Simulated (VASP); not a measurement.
Wanted: the native input for a VASP 6.6.1 run.

| Property | Result |
| --- | --- |
| Task | single point |
| Functional | PBE0 |
| Potentials or basis | VASP PAW PBE potentials, release 64 (Pt) |
| Cutoff | 450 eV |
| k mesh | 6 × 6 × 6 |
| Occupations | fermi-dirac, width 0.05 eV |
| Spin | no spin polarisation |
| Dipole correction | no |
| Grid for exact exchange (PRECFOCK) | Normal |
| Second try | not_converged |
| Further INCAR settings | ALGO = All; EDIFF = 1e-06; NBANDS = 11 |
| Share of exact exchange | 0.25 |

Pt:

```
CELL_PARAMETERS angstrom
0.00000 1.96090 1.96090
1.96090 0.00000 1.96090
1.96090 1.96090 0.00000
ATOMIC_POSITIONS crystal
Pt 0.00000 0.00000 0.00000
```

One way to write it, as run:

POSCAR

```
Pt
1.0
    0.0000000000      1.9609000000      1.9609000000
    1.9609000000      0.0000000000      1.9609000000
    1.9609000000      1.9609000000      0.0000000000
Pt
1
Direct
    0.0000000000      0.0000000000      0.0000000000
```

INCAR.step1

```
ALGO = All
EDIFF = 1E-5
ENCUT = 450
GGA = PE
GGA_COMPAT = F
ISEARCH = 1
ISIF = 2
ISMEAR = -1
KPAR = 4
LASPH = T
LCHARG = F
LREAL = F
LWAVE = T
NBANDS = 11
NELM = 300
PREC = Accurate
SIGMA = 0.05
```

INCAR.step2

```
AEXX = 0.25
ALGO = All
EDIFF = 1E-6
ENCUT = 450
GGA = PE
GGA_COMPAT = F
ISEARCH = 1
ISIF = 2
ISMEAR = -1
ISTART = 1
KPAR = 4
LASPH = T
LCHARG = F
LHFCALC = T
LREAL = F
LWAVE = F
NBANDS = 11
NELM = 300
PREC = Accurate
PRECFOCK = Normal
SIGMA = 0.05
```

KPOINTS

```
k-points
0
Gamma
  6 6 6
```

Potentials or basis: VASP PAW PBE potentials, release 64 (Pt).

Command:

```console
$ cat potpaw_PBE.64/Pt/POTCAR > POTCAR
$ cp INCAR.step1 INCAR
$ mpirun -np 4 vasp_std > vasp.out
$ cp INCAR.step2 INCAR
$ mpirun -np 4 vasp_std > vasp.out
```

Results of the run:

The pressure is -2.1 GPa and the band gap on the k mesh is zero (bands 5 and 6 overlap by 3.71 eV).

Caveat: the k points lie up to 0.46 Å⁻¹ apart, too coarse for converged energies and pressures of a metal; the PAW data sets were made with another functional, which shifts forces and pressure a little; spin-orbit coupling is left out, which moves the levels of the heavy elements.

Run time: 6.5 min on 4 MPI ranks on Intel(R) Xeon(R) Platinum 8259CL CPU @ 2.50GHz (Skylake/Cascade Lake) (shared host), peak memory 0.13 GiB a rank.
